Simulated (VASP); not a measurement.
**Pt3F: single point with LDA**

Pt3F, a slab with vacuum:

```
Pt F
1.0
     2.75314    0.00000    0.00000
     0.00000    2.75314    0.00000
     0.00000    0.00000   20.77173
Pt F
3 1
Direct
  0.50000 0.50000 0.19257
  0.00000 0.00000 0.28338
  0.50000 0.50000 0.37415
  0.83333 0.50000 0.49402
```

```
Program                : VASP 6.6.1
Task                   : single point
Functional             : LDA
Potentials or basis    : VASP PAW LDA potentials, release 64 (Pt, F)
Cutoff                 : 520 eV
k mesh                 : 10 × 10 × 1
Occupations            : gaussian, width 0.1 eV
Spin                   : collinear spin
Starting moments       : [0.0, 0.0, 0.0, 1.0] μB
Dipole correction      : yes
Further INCAR settings : ALGO = Normal; EDIFF = 1e-06; NBANDS = 30
```

```
Largest force                                         : 2.005 eV/Å
Band gap on the k mesh                                : zero (filled and empty bands overlap)
Net moment                                            : 1.01 μB per cell
Site moments                                          : Pt +0.10, +0.15, +0.19; F +0.51 μB
Valence electrons inside the program's atomic spheres : Pt 9.15, 9.38, 9.06; F 5.80
```

Forces on the atoms (eV/Å):
```
Pt   0.010  0.000  0.004
Pt   0.106  0.000 -0.147
Pt   0.172  0.000  1.997
F   -0.288  0.000 -1.854
```

Levels at points of the mesh, in eV from the Fermi level:
Spin up:
| k point | band 17 | band 18 | band 19 | band 20 | band 21 | band 22 |
| --- | --- | --- | --- | --- | --- | --- |
| (0.00, 0.00, 0.00) | -0.89 | -0.45 | 0.05 | 0.08 | 0.10 | 0.48 |
| (0.50, 0.00, 0.00) | -0.37 | -0.32 | -0.03 | 0.89 | 1.81 | 1.90 |
| (0.00, 0.50, 0.00) | -0.37 | -0.24 | -0.02 | 0.77 | 1.82 | 1.84 |
| (0.50, 0.50, 0.00) | 0.30 | 0.82 | 0.90 | 3.68 | 3.77 | 7.68 |
Spin down:
```tsv
k point	band 16	band 17	band 18	band 19	band 20	band 21
(0.00, 0.00, 0.00)	-0.37	0.03	0.04	0.14	0.22	0.29
(0.50, 0.00, 0.00)	-0.29	-0.15	0.04	0.31	0.97	1.88
(0.00, 0.50, 0.00)	-0.28	-0.05	0.07	0.27	0.81	1.91
(0.50, 0.50, 0.00)	0.16	0.40	0.93	0.95	3.71	3.82
```

Wall time 14 min on 1 thread of Intel Xeon 8259CL, on a shared host, peak memory 0.39 GiB.

Caveat: spin-orbit coupling is left out, which moves the levels of the heavy elements.
